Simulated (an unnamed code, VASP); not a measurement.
## HfO2: VASP beside the unnamed code

```
CELL_PARAMETERS angstrom
4.88129 0.00000 0.00000
0.00000 4.88129 0.00000
0.00000 0.00000 3.23803
ATOMIC_POSITIONS crystal
Hf 0.92503 0.92503 0.00000
Hf 0.50000 0.50000 0.50000
O 0.19484 0.80516 0.50000
O 0.30516 0.30516 0.00000
O 0.69484 0.69484 0.00000
O 0.80516 0.19484 0.50000
```

Alike in both runs: task single point; functional PBE; k mesh 6 × 6 × 8; occupations gaussian, width 0.05 eV; no spin polarisation.

|  | VASP | unnamed code |
| --- | --- | --- |
| version | VASP 6.6.1 | unnamed code |
| potentials or method | VASP PAW PBE potentials, release 64 (Hf_pv, O) | scalar-relativistic, plane waves, PAW |
| plane-wave cutoff (eV) | 520 | 420 |
| valence electrons in the cell | 44 | 76 |

VASP gave:

* gap on the k mesh at the Fermi level (eV): 2.19
* least direct gap on the mesh (eV): 2.19
* pressure (GPa): 18.8
* traceless stress, the component that is largest in VASP (GPa): 39.79
* rms of the force components (eV/Å): 7.376

Q: Estimate the unnamed code's values.

A: gap on the k mesh at the Fermi level (eV): 2.23; least direct gap on the mesh (eV): 2.23; pressure (GPa): 21.0; traceless stress, the component that is largest in VASP (GPa): 39.62; rms of the force components (eV/Å): 7.329.

Atom by atom the forces differ by 0.061 eV/Å (rms over components). VASP's potentials hold 44 valence electrons a cell and the unnamed code's 76, so a difference there can come from the potentials and not from the codes.

Neither program's run includes spin-orbit coupling.

Run times:

|  | VASP | unnamed code |
| --- | --- | --- |
| wall time | not given | 31 s |
| run on | 1 core | 2 threads |
| processor | AMD EPYC 9R45 (Zen 5) | Arm Neoverse N1 |
| launch command | `mpirun -np 1 vasp_std > vasp.out` | `dft run input.yaml --threads 2 --pin off --max-ram 4096MiB --backend cpu --events-out ev --progress --plain --runs-dir out` |

Each run was timed once on a shared host, so it is rough. A time includes anything else that the run computed. The unnamed code was a development build.
